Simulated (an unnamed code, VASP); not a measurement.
**Hf2TaN4: VASP beside the unnamed code**

```
Hf Ta N
1.0
     5.28619    0.00000    0.00000
     0.00000    3.18982    0.00000
    -1.65454    0.00000    5.18591
Hf Ta N
2 1 4
Direct
  0.50000 0.00000 0.50000
  0.50000 0.50000 0.00000
  0.00000 0.00000 0.00000
  0.75656 0.50000 0.75494
  0.73675 0.00000 0.22222
  0.24344 0.50000 0.24506
  0.26325 0.00000 0.77778
```

Change from the starting cell: species swapped into the Cu2AgO4 type (P-1, No. 2).

Alike in both runs: task single point; functional PBE; k mesh 4 × 6 × 4; occupations gaussian, width 0.1 eV; collinear spin.

```csv
,VASP,unnamed code
version,VASP 6.6.1,unnamed code
potentials or method,"VASP PAW PBE potentials, release 64 (Hf_pv, Ta_pv, N)","scalar-relativistic, plane waves, PAW"
plane-wave cutoff (eV),600,420
valence electrons in the cell,51,85
```

The unnamed code gave:

- gap on the k mesh at the Fermi level (eV): none
- pressure (GPa): 0.5
- traceless stress, the component that is largest in VASP (GPa): -0.96
- rms of the force components (eV/Å): 0.039
- net moment per atom (μB): 0.00

What did VASP give for the same quantities?

gap on the k mesh at the Fermi level (eV): none; pressure (GPa): -0.8; traceless stress, the component that is largest in VASP (GPa): -1.02; rms of the force components (eV/Å): 0.066; net moment per atom (μB): 0.00.

Atom by atom the forces differ by 0.061 eV/Å (rms over components). A gap of «none» marks a metal or a gap that the smearing closes. With one functional, cell and mesh, what is left measures potentials, basis and numerics. VASP's potentials hold 51 valence electrons a cell and the unnamed code's 85, so a difference there can come from the potentials and not from the codes. The unnamed code's warnings: seeded moment not kept.

Spin-orbit coupling is off throughout.

Time and hardware:

|  | VASP | unnamed code |
| --- | --- | --- |
| wall time | not given | 47 s |
| run on | 1 core | 1 thread |
| processor | Intel Xeon 8259CL | Intel Xeon at 2.7 GHz |
| launch command | `mpirun -np 1 vasp_std > vasp.out` | `dft run input.yaml --threads 1 --pin off --max-ram 2560MiB --backend cpu --events-out ev --progress --plain --runs-dir out` |

Each time is that of a single run on a shared host, so it is rough. A run may also have computed things that aren't shown. The unnamed code was a development build. These times show the scale of the cost.
